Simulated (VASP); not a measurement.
# Ir (P6_3/mmc) in VASP: single point with PBEsol

Aim: the single point of Ir with PBEsol.

Program: VASP 6.6.1. These are calculated values, not measurements. Logs are shortened: lines on timing, memory, paths and dates and some standing lists are left out, and cuts for length are marked.

## Step 1: The cell of the first run

The structure is hexagonal, space group P6_3/mmc (No. 194). The conventional cell has a = 2.719 Å, b = 2.719 Å, c = 4.408 Å, α = 90.00°, β = 90.00°, γ = 120.00°. Ir (site symmetry -6m2) has 12 Ir at 2.71 to 2.72 Å within 3.6 Å.

This isn't the form of Ir at room conditions, which is fcc.

## Step 2: Single point, PBEsol

INCAR

```
  ALGO = Normal
  EDIFF = 1E-6
  ENCUT = 560
  GGA = PS
  GGA_COMPAT = False
  ISIF = 2
  ISMEAR = 0
  LASPH = True
  LCHARG = False
  LREAL = False
  LWAVE = False
  NBANDS = 24
  NELM = 120
  PREC = Accurate
  SIGMA = 0.1
```

KPOINTS

```
k-points
0
Gamma
  18 18 10
```

POSCAR

```
Ir
1.0
    2.7189638541      0.0000000000      0.0000000000
   -1.3594819271      2.3546917696      0.0000000000
    0.0000000000      0.0000000000      4.4077693945
Ir
2
Direct
    0.6666666667      0.3333333333      0.7500000000
    0.3333333333      0.6666666667      0.2500000000
```

Potentials or basis: VASP PAW PBE potentials, release 64 (Ir_sv_GW).

Launch:

```bash
$ cat potpaw_PBE.64/Ir_sv_GW/POTCAR > POTCAR
$ mpirun -np 1 vasp_std > vasp.out
```

OUTCAR:

```text
EDIFF = 1E-6
   ENCUT = 560
   GGA = PS
   ISIF = 2
   ISMEAR = 0
   LASPH = True
   LREAL = False
   NELM = 120
   PREC = Accurate

 ion  position               nearest neighbor table
   1  0.667  0.333  0.750-   2 2.71   2 2.71   2 2.71   2 2.71   2 2.71   2 2.71
   2  0.333  0.667  0.250-   1 2.71   1 2.71   1 2.71   1 2.71   1 2.71   1 2.71

  LATTYP: Found a hexagonal cell.
 ALAT       =     2.7189638541
 C/A-ratio  =     1.6211209972

  Lattice vectors:

 A1 = (   2.7189638541,   0.0000000000,   0.0000000000)
 A2 = (  -1.3594819271,   2.3546917696,   0.0000000000)
 A3 = (   0.0000000000,   0.0000000000,   4.4077693945)

Analysis of symmetry for initial positions (statically):
=====================================================================
 Subroutine PRICEL returns:
 Original cell was already a primitive cell.

 Routine SETGRP: Setting up the symmetry group for a
 hexagonal supercell.

 Subroutine GETGRP returns: Found 24 space group operations
 (whereof 12 operations were pure point group operations)
 out of a pool of 24 trial point group operations.

The static configuration has the point symmetry D_3d.
 The point group associated with its full space group is D_6h.

Analysis of symmetry for dynamics (positions and initial velocities):
=====================================================================
 Subroutine PRICEL returns:
 Original cell was already a primitive cell.

 Routine SETGRP: Setting up the symmetry group for a
 hexagonal supercell.

 Subroutine GETGRP returns: Found 24 space group operations
 (whereof 12 operations were pure point group operations)
 out of a pool of 24 trial point group operations.

The dynamic configuration has the point symmetry D_3d.
 The point group associated with its full space group is D_6h.

 Subroutine INISYM returns: Found 24 space group operations
 (whereof 12 operations are pure point group operations),
 and found     1 'primitive' translations

----------------------------------------------------------------------------------------

                                     Primitive cell

  volume of cell :      28.2200

  direct lattice vectors                    reciprocal lattice vectors
     2.718963854  0.000000000  0.000000000     0.367787162  0.212342017  0.000000000
    -1.359481927  2.354691770  0.000000000     0.000000000  0.424684034  0.000000000
     0.000000000  0.000000000  4.407769394     0.000000000  0.000000000  0.226872123

  length of vectors
     2.718963854  2.718963854  4.407769394     0.424684034  0.424684034  0.226872123

  position of ions in fractional coordinates (direct lattice)
     0.666666667  0.333333333  0.750000000
     0.333333333  0.666666667  0.250000000

  ion indices of the primitive-cell ions
   primitive index   ion index
                 1           1
                 2           2

----------------------------------------------------------------------------------------

 KPOINTS: k-points

Automatic generation of k-mesh.
 Grid dimensions read from file:
 generate k-points for:   18   18   10

 Generating k-lattice:

  Cartesian coordinates                     Fractional coordinates (reciprocal lattice)
     0.020432620  0.011796779  0.000000000     0.055555556  0.000000000  0.000000000
     0.000000000  0.023593557  0.000000000     0.000000000  0.055555556  0.000000000
     0.000000000  0.000000000  0.022687212     0.000000000  0.000000000  0.100000000

  Length of vectors
     0.023593557  0.023593557  0.022687212

  Shift w.r.t. Gamma in fractional coordinates (k-lattice)
     0.000000000  0.000000000  0.000000000

 Subroutine IBZKPT returns following result:
 ===========================================

 Found    222 irreducible k-points:

 Following reciprocal coordinates:
            Coordinates               Weight
  0.000000  0.000000  0.000000      1.000000
  0.055556  0.000000  0.000000      6.000000
  0.111111  0.000000  0.000000      6.000000
  0.166667  0.000000  0.000000      6.000000
  0.222222  0.000000  0.000000      6.000000
  0.277778  0.000000  0.000000      6.000000
[... 16 lines left out ...]
  0.333333  0.111111  0.000000     12.000000
  0.388889  0.111111  0.000000     12.000000
 [... further k-points ...]
   k-points           NKPTS =    222   k-points in BZ     NKDIM =    222   number of bands    NBANDS=     24
   number of dos      NEDOS =    301   number of ions     NIONS =      2
   total plane-waves  NPLWV =  20736
   dimension x,y,z NGX =    24 NGY =   24 NGZ =   36
   dimension x,y,z NGXF=    48 NGYF=   48 NGZF=   72
   ions per type =               2
   NGX,Y,Z   is equivalent  to a cutoff of  14.67, 14.67, 13.58 a.u.
   NGXF,Y,Z  is equivalent  to a cutoff of  29.35, 29.35, 27.16 a.u.
 SYSTEM =  unknown system
   PREC   = accura    normal or accurate (medium, high low for compatibility)
   ISTART =      0    job   : 0-new  1-cont  2-samecut
   ICHARG =      2    charge: 1-file 2-atom 10-const
   ISPIN  =      1    spin polarized calculation?
   LNONCOLLINEAR =      F non collinear calculations
   LSORBIT =      F    spin-orbit coupling
   LASPH  =      T    aspherical Exc in radial PAW
   ENCUT  =  560.0 eV  41.16 Ry    6.42 a.u.   5.25  5.25  8.50*2*pi/ulx,y,z
   NELM   =    120;   NELMIN=  2; NELMDL= -5     # of ELM steps
   EDIFF  = 0.1E-05   stopping-criterion for ELM
   LREAL  =      F    real-space projection
   EDIFFG = 0.1E-04   stopping-criterion for IOM
   NSW    =      0    number of steps for IOM
   IBRION =     -1    ionic relax: 0-MD 1-quasi-New 2-CG
   NFREE  =      0    steps in history (QN), initial steepest desc. (CG)
   ISIF   =      2    stress and relaxation
   ISYM   =      2    0-nonsym 1-usesym 2-fastsym
   POTIM  = 0.5000    time-step for ionic-motion
   TEBEG  =    0.0;   TEEND  =   0.0 temperature during run
   PSTRESS=    0.0 pullay stress
   NELECT =      34.0000    total number of electrons
   NUPDOWN=      -1.0000    fix difference up-down
   EMIN   =  10.00;   EMAX   =-10.00  energy-range for DOS
   EFERMI =   0.00;   METHOD = LEGACY
   ISMEAR =     0;   SIGMA  =   0.10  broadening in eV -4-tet -1-fermi 0-gaus
   EFERMI_NEDOS =   21; number of points for ismear=-14 and -15
   IALGO  =     38    algorithm
   IMIX   =      4    mixing-type and parameters
     AMIX     =   0.40;   BMIX     =  1.00
     AMIX_MAG =   1.60;   BMIX_MAG =  1.00
  volume/ion in A,a.u.               =      14.11        95.22
  Fermi-wavevector in a.u.,A,eV,Ry     =   1.742003  3.291909 41.287914  3.034576
  Thomas-Fermi vector in A             =   2.814352
   LORBIT       =      0    0 simple, 1 ext, 2 COOP (PROOUT), +10 PAW based schemes
   GGA     = PS    functional components
   LHFCALC =     F    Hartree Fock is set to
   AEXX    =    0.0000 exact exchange contribution
   IVDW    =     0    specifies the selected vdW correction
   LEPSILON=     F    determine dielectric tensor
   LRPA    =     F    only Hartree local field effects (RPA)
 non-spin polarized calculation
 Gauss-broadening in eV      SIGMA  =   0.10
  energy-cutoff  :      560.00
  volume of cell :       28.22
 maximum number of plane-waves:       867
 NGX is ok and might be reduce to    24
   NGX = 11   NGY = 11   NGZ = 17

 number of electron      34.0000000 magnetization

 Free energy of the ion-electron system (eV)
  ---------------------------------------------------
  ext. energy  EPLUGINS =         0.00000000
  ---------------------------------------------------
  free energy    TOTEN  =       -20.64949445 eV

  energy without entropy =      -20.63952803  energy(sigma->0) =      -20.64451124

 E-fermi :  12.9184     XC(G=0): -14.7219

 val. band max:       12.9169882339   @ k =   0.3889   0.0000   0.0000
 cond. band min:      12.9354690441   @ k =   0.3889   0.1667   0.1000
 fundamental gap:      0.0184808102
 Fermi energy:        12.9184417316

 k-point     1 :       0.0000    0.0000    0.0000
  band No.  band energies     occupation
      1     -80.2275      2.00000
      2     -80.1597      2.00000
      3     -37.4270      2.00000
      4     -36.7230      2.00000
      5     -36.7230      2.00000
      6     -36.6161      2.00000
[... 16 lines left out ...]
     23      28.5444      0.00000
     24      29.6652      0.00000

 k-point     2 :       0.0556    0.0000    0.0000
  band No.  band energies     occupation
      1     -80.2258      2.00000
      2     -80.1587      2.00000
      3     -37.4191      2.00000
      4     -36.7408      2.00000
      5     -36.7287      2.00000
      6     -36.6244      2.00000
[... 16 lines left out ...]
     23      28.7074      0.00000
     24      29.8747      0.00000

 k-point     3 :       0.1111    0.0000    0.0000
  band No.  band energies     occupation
      1     -80.2207      2.00000
      2     -80.1565      2.00000
      3     -37.3965      2.00000
      4     -36.7927      2.00000
      5     -36.7454      2.00000
      6     -36.6777      2.00000
[... 16 lines left out ...]
     23      29.1395      0.00000
     24      30.4091      0.00000

 k-point     4 :       0.1667    0.0000    0.0000
  band No.  band energies     occupation
      1     -80.2131      2.00000
      2     -80.1531      2.00000
      3     -37.3604      2.00000
      4     -36.8719      2.00000
      5     -36.7705      2.00000
      6     -36.7591      2.00000
[... 16 lines left out ...]
     23      29.4568      0.00000
     24      30.3734      0.00000

 k-point     5 :       0.2222    0.0000    0.0000
  band No.  band energies     occupation
      1     -80.2031      2.00000
      2     -80.1490      2.00000
      3     -37.3130      2.00000
      4     -36.9690      2.00000
      5     -36.8566      2.00000
      6     -36.8003      2.00000
[... 451 lines left out ...]
 k-point    22 :       0.2778    0.1111    0.0000
  band No.  band energies     occupation
      1     -80.1786      2.00000
      2     -80.1413      2.00000
      3     -37.1814      2.00000
      4     -37.1590      2.00000
      5     -37.0694      2.00000
      6     -36.8773      2.00000
[... 16 lines left out ...]
     23      24.9715      0.00000
     24      27.5139      0.00000

 k-point    23 :       0.3333    0.1111    0.0000
  band No.  band energies     occupation
      1     -80.1695      2.00000
      2     -80.1402      2.00000
      3     -37.2324      2.00000
      4     -37.1254      2.00000
      5     -37.1246      2.00000
      6     -36.9118      2.00000
[... 16 lines left out ...]
     23      23.6964      0.00000
     24      27.0050      0.00000

 k-point    24 :       0.3889    0.1111    0.0000
  band No.  band energies     occupation
      1     -80.1627      2.00000
      2     -80.1402      2.00000
      3     -37.2798      2.00000
      4     -37.1602      2.00000
      5     -37.0803      2.00000
      6     -36.9342      2.00000
[... 16 lines left out ...]
     23      23.4949      0.00000
     24      26.1285      0.00000

 [... further k-points ...]

------------------------ aborting loop because EDIFF is reached ----------------------------------------

  FORCE on cell =-STRESS in cart. coord.  units (eV):
  Direction    XX          YY          ZZ          XY          YZ          ZX
  --------------------------------------------------------------------------------------
  -------------------------------------------------------------------------------------
  Total       -0.3124046     -0.3124046     -0.3115993      0.0000000     -0.0000000      0.0000000
  in kB      -17.7366527    -17.7366527    -17.6909305      0.0000000     -0.0000000      0.0000000
  external PRESSURE =     -17.7214120 kB  Pullay stress =       0.0000000 kB

 VOLUME and BASIS-vectors are now :
 -----------------------------------------------------------------------------
  energy-cutoff  :      560.00
  volume of cell :       28.22
      direct lattice vectors                 reciprocal lattice vectors
     2.718963854  0.000000000  0.000000000     0.367787162  0.212342017  0.000000000
    -1.359481927  2.354691770  0.000000000     0.000000000  0.424684034  0.000000000
     0.000000000  0.000000000  4.407769394     0.000000000  0.000000000  0.226872123

 POSITION                                       TOTAL-FORCE (eV/Angst)
 -----------------------------------------------------------------------------------
      1.35948      0.78490      3.30583        -0.000000      0.000000      0.000000
     -0.00000      1.56979      1.10194         0.000000     -0.000000      0.000000
 -----------------------------------------------------------------------------------
    total drift:                               -0.000000      0.000000     -0.000000

  FREE ENERGIE OF THE ION-ELECTRON SYSTEM (eV)
  ---------------------------------------------------
  free  energy   TOTEN  =       -20.6494944502 eV

  energy  without entropy=      -20.6395280336  energy(sigma->0) =      -20.64451124
```

Wall time 72 s (1 thread of Intel Xeon Platinum 8488C (Sapphire Rapids), shared host); peak memory 0.26 GiB.

Results:

| Item | Value |
| --- | --- |
| Free energy | -20.6495 eV |
| Pressure | -1.8 GPa |
| Band gap on the k mesh | zero (bands 17 and 18 overlap by 3.39 eV) |

Caveat: the PAW data sets were made with another functional, which shifts forces and pressure a little; spin-orbit coupling is left out, which moves the levels of the heavy elements.
